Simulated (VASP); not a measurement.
# Ca8HF15 (a cell with a defect) in VASP: relaxation of the atoms with PBE

Aim: the relaxation of the atoms of Ca8HF15 (a cell with a defect) with PBE.

All numbers are computed with VASP 6.6.1; they aren't measurements. Logs are shortened: lines on timing, memory, paths and dates and some standing lists are left out, and cuts for length are marked.

## (1) The cell of the first run

The cell holds a defect, 24 atoms: a = 7.801 Å, b = 7.801 Å, c = 7.801 Å, α = 60.00°, β = 60.00°, γ = 60.00°.

## (2) Relaxation of the atoms, PBE

INCAR reads:

```
PREC = Accurate ; ENCUT = 520
EDIFF = 1E-7 ; ISMEAR = -1
SIGMA = 0.01 ; LREAL = False
LASPH = True ; NELM = 120
ALGO = Normal ; ISIF = 2
LWAVE = False ; LCHARG = False
GGA = PE ; IBRION = 2
NSW = 60 ; EDIFFG = -0.03
GGA_COMPAT = False ; NELMIN = 4
KPAR = 4
```

KPOINTS reads:

```
Automatic mesh
0
Gamma
  3 3 3
```

POSCAR reads:

```
Ca8HF15
1.0
    0.0000000000      5.5160519364      5.5160519364
    5.5160519364      0.0000000000      5.5160519364
    5.5160519364      5.5160519364      0.0000000000
Ca H F
8 1 15
Direct
    0.0000000000      0.0000000000      0.0000000000
    0.0000000000      0.0000000000      0.5000000000
    0.0000000000      0.5000000000      0.0000000000
    0.0000000000      0.5000000000      0.5000000000
    0.5000000000      0.0000000000      0.0000000000
    0.5000000000      0.0000000000      0.5000000000
    0.5000000000      0.5000000000      0.0000000000
    0.5000000000      0.5000000000      0.5000000000
    0.3750000000      0.3750000000      0.3750000000
    0.3750000000      0.3750000000      0.8750000000
    0.3750000000      0.8750000000      0.3750000000
    0.3750000000      0.8750000000      0.8750000000
    0.8750000000      0.3750000000      0.3750000000
    0.8750000000      0.3750000000      0.8750000000
    0.8750000000      0.8750000000      0.3750000000
    0.8750000000      0.8750000000      0.8750000000
    0.1250000000      0.1250000000      0.1250000000
    0.1250000000      0.1250000000      0.6250000000
    0.1250000000      0.6250000000      0.1250000000
    0.1250000000      0.6250000000      0.6250000000
    0.6250000000      0.1250000000      0.1250000000
    0.6250000000      0.1250000000      0.6250000000
    0.6250000000      0.6250000000      0.1250000000
    0.6250000000      0.6250000000      0.6250000000
```

Potentials or basis: VASP PAW PBE potentials, release 64 (Ca_sv, H, F).

On the command line:

```bash
$ cat potpaw_PBE.64/Ca_sv/POTCAR potpaw_PBE.64/H/POTCAR potpaw_PBE.64/F/POTCAR > POTCAR
$ mpirun -np 4 vasp_std > vasp.out
```

OUTCAR:

```text
PREC = Accurate
   ENCUT = 520
   EDIFF = 1E-7
   ISMEAR = -1
   LREAL = False
   LASPH = True
   NELM = 120
   ISIF = 2
   GGA = PE
   IBRION = 2
   NSW = 60
   EDIFFG = -0.03
   NELMIN = 4

 ion  position               nearest neighbor table
   1  0.000  0.000  0.000-  12 2.39  14 2.39  15 2.39  16 2.39  17 2.39  18 2.39  19 2.39  21 2.39

   2  0.000  0.000  0.500-  11 2.39  13 2.39  15 2.39  16 2.39  17 2.39  18 2.39  20 2.39  22 2.39

   3  0.000  0.500  0.000-  10 2.39  13 2.39  14 2.39  16 2.39  17 2.39  19 2.39  20 2.39  23 2.39

   4  0.000  0.500  0.500-  13 2.39  14 2.39  15 2.39  18 2.39  19 2.39  20 2.39  24 2.39
   5  0.500  0.000  0.000-  10 2.39  11 2.39  12 2.39  16 2.39  17 2.39  21 2.39  22 2.39  23 2.39

   6  0.500  0.000  0.500-  11 2.39  12 2.39  15 2.39  18 2.39  21 2.39  22 2.39  24 2.39
   7  0.500  0.500  0.000-  10 2.39  12 2.39  14 2.39  19 2.39  21 2.39  23 2.39  24 2.39
   8  0.500  0.500  0.500-  10 2.39  11 2.39  13 2.39  20 2.39  22 2.39  23 2.39  24 2.39
   9  0.375  0.375  0.375-
  10  0.375  0.375  0.875-   3 2.39   5 2.39   7 2.39   8 2.39
  11  0.375  0.875  0.375-   2 2.39   5 2.39   6 2.39   8 2.39
  12  0.375  0.875  0.875-   1 2.39   5 2.39   6 2.39   7 2.39
  13  0.875  0.375  0.375-   2 2.39   3 2.39   4 2.39   8 2.39
  14  0.875  0.375  0.875-   1 2.39   3 2.39   4 2.39   7 2.39
  15  0.875  0.875  0.375-   1 2.39   2 2.39   4 2.39   6 2.39
  16  0.875  0.875  0.875-   1 2.39   2 2.39   3 2.39   5 2.39
  17  0.125  0.125  0.125-   1 2.39   2 2.39   3 2.39   5 2.39
  18  0.125  0.125  0.625-   1 2.39   2 2.39   4 2.39   6 2.39
  19  0.125  0.625  0.125-   1 2.39   3 2.39   4 2.39   7 2.39
  20  0.125  0.625  0.625-   2 2.39   3 2.39   4 2.39   8 2.39
  21  0.625  0.125  0.125-   1 2.39   5 2.39   6 2.39   7 2.39
  22  0.625  0.125  0.625-   2 2.39   5 2.39   6 2.39   8 2.39
  23  0.625  0.625  0.125-   3 2.39   5 2.39   7 2.39   8 2.39
  24  0.625  0.625  0.625-   4 2.39   6 2.39   7 2.39   8 2.39

  LATTYP: Found a face centered cubic cell.
 ALAT       =    11.0321038728

  Lattice vectors:

 A1 = (   0.0000000000,   5.5160519364,   5.5160519364)
 A2 = (   5.5160519364,   0.0000000000,   5.5160519364)
 A3 = (   5.5160519364,   5.5160519364,   0.0000000000)

Analysis of symmetry for initial positions (statically):
=====================================================================
 Subroutine PRICEL returns:
 Original cell was already a primitive cell.

 Routine SETGRP: Setting up the symmetry group for a
 face centered cubic supercell.

 Subroutine GETGRP returns: Found 24 space group operations
 (whereof  6 operations were pure point group operations)
 out of a pool of 48 trial point group operations.

[... 149 lines left out ...]
   PSTRESS=    0.0 pullay stress
   NELECT =     186.0000    total number of electrons
   NUPDOWN=      -1.0000    fix difference up-down
   EMIN   =  10.00;   EMAX   =-10.00  energy-range for DOS
   EFERMI =   0.00;   METHOD = LEGACY
   ISMEAR =    -1;   SIGMA  =   0.01  broadening in eV -4-tet -1-fermi 0-gaus
   EFERMI_NEDOS =   21; number of points for ismear=-14 and -15
   IALGO  =     38    algorithm
   IMIX   =      4    mixing-type and parameters
     AMIX     =   0.40;   BMIX     =  1.00
     AMIX_MAG =   1.60;   BMIX_MAG =  1.00
  volume/ion in A,a.u.               =      13.99        94.38
  Fermi-wavevector in a.u.,A,eV,Ry     =   1.344644  2.541010 24.600268  1.808069
  Thomas-Fermi vector in A             =   2.472621
   LORBIT       =      0    0 simple, 1 ext, 2 COOP (PROOUT), +10 PAW based schemes
   GGA     = PE    functional components
   LHFCALC =     F    Hartree Fock is set to
   AEXX    =    0.0000 exact exchange contribution
   IVDW    =     0    specifies the selected vdW correction
   LEPSILON=     F    determine dielectric tensor
   LRPA    =     F    only Hartree local field effects (RPA)
 conjugate gradient relaxation of ions
 non-spin polarized calculation
  energy-cutoff  :      520.00
  volume of cell :      335.67
 maximum number of plane-waves:      9185
 NGX is ok and might be reduce to    60

--------------------------------------- Ionic step        1  -------------------------------------------

 number of electron     185.9999974 magnetization

 Free energy of the ion-electron system (eV)
  ---------------------------------------------------
  ext. energy  EPLUGINS =         0.00000000
  ---------------------------------------------------
  free energy    TOTEN  =      -135.19569862 eV

  energy without entropy =     -135.19569862  energy(sigma->0) =     -135.19569862

------------------------ aborting loop because EDIFF is reached ----------------------------------------

  FORCE on cell =-STRESS in cart. coord.  units (eV):
  Direction    XX          YY          ZZ          XY          YZ          ZX
  --------------------------------------------------------------------------------------
  -------------------------------------------------------------------------------------
  Total       -0.3484962     -0.3484962     -0.3484962      0.0000000      0.0000000      0.0000000
  in kB       -1.6633883     -1.6633883     -1.6633883      0.0000000      0.0000000      0.0000000
  external PRESSURE =      -1.6633883 kB  Pullay stress =       0.0000000 kB
[... 103 lines left out ...]
--------------------------------------- Ionic step        3  -------------------------------------------

 number of electron     185.9999980 magnetization

 Free energy of the ion-electron system (eV)
  ---------------------------------------------------
  ext. energy  EPLUGINS =         0.00000000
  ---------------------------------------------------
  free energy    TOTEN  =      -135.19836059 eV

  energy without entropy =     -135.19836059  energy(sigma->0) =     -135.19836059

 E-fermi :   1.1198     XC(G=0):  -9.4121

 val. band max:        0.8363160362   @ k =  -0.3333   0.3333   0.0000
 cond. band min:       6.1891415984   @ k =   0.0000   0.0000   0.0000
 fundamental gap:      5.3528255622
 Fermi energy:         1.1197794457

 k-point     1 :       0.0000    0.0000    0.0000
  band No.  band energies     occupation
      1     -37.4417      2.00000
      2     -37.4211      2.00000
      3     -37.4211      2.00000
      4     -37.4211      2.00000
      5     -37.3499      2.00000
      6     -37.3350      2.00000
[... 421 lines left out ...]
    104       8.0621      0.00000
    105       8.0804      0.00000
 [bands above 105 left out]

------------------------ aborting loop because EDIFF is reached ----------------------------------------

  FORCE on cell =-STRESS in cart. coord.  units (eV):
  Direction    XX          YY          ZZ          XY          YZ          ZX
  --------------------------------------------------------------------------------------
  -------------------------------------------------------------------------------------
  Total       -0.3636949     -0.3636949     -0.3636949      0.0000000      0.0000000      0.0000000
  in kB       -1.7359323     -1.7359323     -1.7359323      0.0000000      0.0000000      0.0000000
  external PRESSURE =      -1.7359323 kB  Pullay stress =       0.0000000 kB
[... 39 lines left out ...]
  FREE ENERGIE OF THE ION-ELECTRON SYSTEM (eV)
  ---------------------------------------------------
  free  energy   TOTEN  =      -135.1983605874 eV

  energy  without entropy=     -135.1983605874  energy(sigma->0) =     -135.19836059

 reached required accuracy - stopping structural energy minimisation
```

OSZICAR:

```text
N       E                     dE             d eps       ncg     rms          rms(c)
DAV:   1     0.224459446045E+04    0.22446E+04   -0.99995E+04   888   0.170E+03
DAV:   2     0.543119780942E+02   -0.21903E+04   -0.21443E+04  1084   0.505E+02
DAV:   3    -0.134717890547E+03   -0.18903E+03   -0.18848E+03  1020   0.158E+02
DAV:   4    -0.144658060098E+03   -0.99402E+01   -0.99236E+01  1456   0.295E+01
[... 32 lines left out ...]
DAV:   6    -0.135198362593E+03    0.67657E-05   -0.48900E-05  1248   0.268E-02    0.101E-02
DAV:   7    -0.135198361084E+03    0.15083E-05   -0.10754E-05  1208   0.141E-02    0.629E-03
DAV:   8    -0.135198360835E+03    0.24906E-06   -0.47251E-06  1320   0.117E-02    0.539E-03
DAV:   9    -0.135198360576E+03    0.25936E-06   -0.43616E-06  1056   0.935E-03    0.234E-03
DAV:  10    -0.135198360587E+03   -0.11369E-07   -0.79590E-07   936   0.331E-03
   3 F= -.13519836E+03 E0= -.13519836E+03  d E =-.266197E-02
```

CONTCAR:

```text
Ca8HF15
   1.00000000000000
     0.0000000000000000    5.5160519364000002    5.5160519364000002
     5.5160519364000002    0.0000000000000000    5.5160519364000002
     5.5160519364000002    5.5160519364000002    0.0000000000000000
  Ca              H               F
     8     1    15
Direct
     0.0002547550791682    0.0002547550791682    0.0002547550791682
     0.0002547550791682    0.0002547550791682    0.4992357347624955
     0.0002547550791682    0.4992357347624955    0.0002547550791682
     0.0002183676161523    0.4999272107946159    0.4999272107946159
     0.4992357347624955    0.0002547550791682    0.0002547550791682
     0.4999272107946159    0.0002183676161523    0.4999272107946159
[... 16 lines left out ...]
     0.6238799644033041    0.6238799644033041    0.1261200355966960
     0.6250000000000000    0.6250000000000000    0.6250000000000000

  0.00000000E+00  0.00000000E+00  0.00000000E+00
  0.00000000E+00  0.00000000E+00  0.00000000E+00
  0.00000000E+00  0.00000000E+00  0.00000000E+00
  0.00000000E+00  0.00000000E+00  0.00000000E+00
  0.00000000E+00  0.00000000E+00  0.00000000E+00
  0.00000000E+00  0.00000000E+00  0.00000000E+00
[... 16 lines left out ...]
  0.00000000E+00  0.00000000E+00  0.00000000E+00
  0.00000000E+00  0.00000000E+00  0.00000000E+00
```

Wall time 4.2 min (4 MPI ranks of Intel Xeon Platinum 8259CL at 2.50GHz (Skylake/Cascade Lake), shared host); peak memory 0.62 GiB.

What came out:

```yaml
Free_energy: -135.1984 eV
Energy_gained_by_relaxing: 0.1 meV/atom
Ionic_steps: 3
Pressure_after_relaxing: -0.2 GPa
Largest_force_after_relaxing: 0.017 eV/Å
Band_gap_on_the_k_mesh: 5.35 eV
```

Forces on the atoms (eV/Å):
```
Ca  -0.009 -0.009 -0.009
Ca   0.009  0.009 -0.009
Ca   0.009 -0.009  0.009
Ca  -0.010  0.010  0.010
Ca  -0.009  0.009  0.009
Ca   0.010 -0.010  0.010
Ca   0.010  0.010 -0.010
Ca  -0.010 -0.010 -0.010
H    0.000  0.000  0.000
F    0.000  0.000 -0.017
F    0.000 -0.017  0.000
F    0.017  0.000  0.000
F   -0.017  0.000  0.000
F    0.000  0.017  0.000
F    0.000  0.000  0.017
F    0.000  0.000  0.000
F    0.000  0.000  0.000
F    0.000  0.000  0.000
F    0.000  0.000  0.000
F    0.000  0.000  0.000
F    0.000  0.000  0.000
F    0.000  0.000  0.000
F    0.000  0.000  0.000
F    0.000  0.000  0.000
```

The path:
```tsv
step	energy change (eV)	largest force (eV/Å)	pressure (GPa)
1	0.0000	0.0677	-0.17
2	-0.0013	0.0505	-0.17
3	-0.0027	0.0172	-0.17
```

Final structure:
```
CELL_PARAMETERS angstrom
0.00000 5.51605 5.51605
5.51605 0.00000 5.51605
5.51605 5.51605 0.00000
ATOMIC_POSITIONS crystal
Ca 0.00025 0.00025 0.00025
Ca 0.00025 0.00025 0.49924
Ca 0.00025 0.49924 0.00025
Ca 0.00022 0.49993 0.49993
Ca 0.49924 0.00025 0.00025
Ca 0.49993 0.00022 0.49993
Ca 0.49993 0.49993 0.00022
Ca 0.49993 0.49993 0.49993
H 0.37500 0.37500 0.37500
F 0.37500 0.37500 0.87500
F 0.37500 0.87500 0.37500
F 0.37500 0.87500 0.87500
F 0.87500 0.37500 0.37500
F 0.87500 0.37500 0.87500
F 0.87500 0.87500 0.37500
F 0.87500 0.87500 0.87500
F 0.12500 0.12500 0.12500
F 0.12612 0.12612 0.62388
F 0.12612 0.62388 0.12612
F 0.12612 0.62388 0.62388
F 0.62388 0.12612 0.12612
F 0.62388 0.12612 0.62388
F 0.62388 0.62388 0.12612
F 0.62500 0.62500 0.62500
```
